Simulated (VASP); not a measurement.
Set up this calculation in VASP 6.6.1, as the native input.

```
Task                   : electric field gradients
Functional             : PBE
Potentials or basis    : VASP PAW PBE potentials, release 64 (N)
Cutoff                 : 520 eV
k mesh                 : 13 × 13 × 13
Occupations            : fermi-dirac, width 0.08 eV
Spin                   : no spin polarisation
Dipole correction      : no
Further INCAR settings : ALGO = Normal; EDIFF = 1e-08; NBANDS = 12
```

The structure of N lies in POSCAR:

```
N
1.0
    0.0000000000      2.1263703300      2.1263703300
    2.1263703300      0.0000000000      2.1263703300
    2.1263703300      2.1263703300      0.0000000000
N
2
Direct
    0.0000000000      0.0000000000      0.0000000000
    0.2500000000      0.2500000000      0.2500000000
```

These files were run (other wordings do the same):

INCAR

```
  PREC = Accurate
  ENCUT = 520
  EDIFF = 1E-8
  ISMEAR = -1
  SIGMA = 0.08
  LREAL = F
  LASPH = T
  NELM = 60
  ALGO = Normal
  ISIF = 2
  LWAVE = F
  LCHARG = F
  GGA = PE
  LEFG = T
  NBANDS = 12
```

KPOINTS

```
Automatic mesh
0
Gamma
  13 13 13
```

Potentials or basis: VASP PAW PBE potentials, release 64 (N).

Run with:

```bash
$ cat potpaw_PBE.64/N/POTCAR > POTCAR
$ mpirun -np 1 vasp_std > vasp.out
```

It gave:

- Pressure: -7.0 GPa
- Band gap on the k mesh: zero (bands 5 and 6 overlap by 1.19 eV)
- Largest electric field gradient by atom: under 0.05 V/Å² on every atom

Caveat: the cell stands under tension.

Wall time 12 s on 1 thread of Intel(R) Xeon(R) Platinum 8375C CPU @ 2.90GHz (Ice Lake), with other jobs on the host, peak memory 0.13 GiB.
